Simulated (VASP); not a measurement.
Here is a VASP 6.6.1 calculation.

Contents of INCAR:

```
ALGO = Normal
EDIFF = 1E-6
ENCUT = 500
GGA = RE
GGA_COMPAT = F
ISIF = 2
ISMEAR = -1
LASPH = T
LCHARG = F
LREAL = F
LWAVE = F
NBANDS = 20
NELM = 120
PREC = Accurate
SIGMA = 0.1
```

File KPOINTS:

```
k-points
0
Gamma
  11 11 11
```

POSCAR

```
Mn
1.0
    0.0000000000      2.4909911999      2.4909911999
    2.4909911999      0.0000000000      2.4909911999
    2.4909911999      2.4909911999      0.0000000000
Mn
2
Direct
    0.1250000000      0.1250000000      0.1250000000
    0.8750000000      0.8750000000      0.8750000000
```

Potentials or basis: VASP PAW PBE potentials, release 64 (Mn_pv).

Run with:

```bash
$ cat potpaw_PBE.64/Mn_pv/POTCAR > POTCAR
$ mpirun -np 1 vasp_std > vasp.out
```

Task: Predict the band gap on the k mesh.

Result: Zero (bands 13 and 14 overlap by 0.57 eV).

Task: Estimate the pressure.

Result: 0.4 GPa.

Caveat: the PAW data sets were made with another functional, which shifts forces and pressure a little; the run has no spin polarisation. Spin polarisation is off, so any magnetic state and its effect on volume and gap are missing.

The revPBE single point behind this (2 atoms in its input) took 34 s of wall time on one MPI rank of Intel Xeon 8481C. The host was shared, so the time is rough.
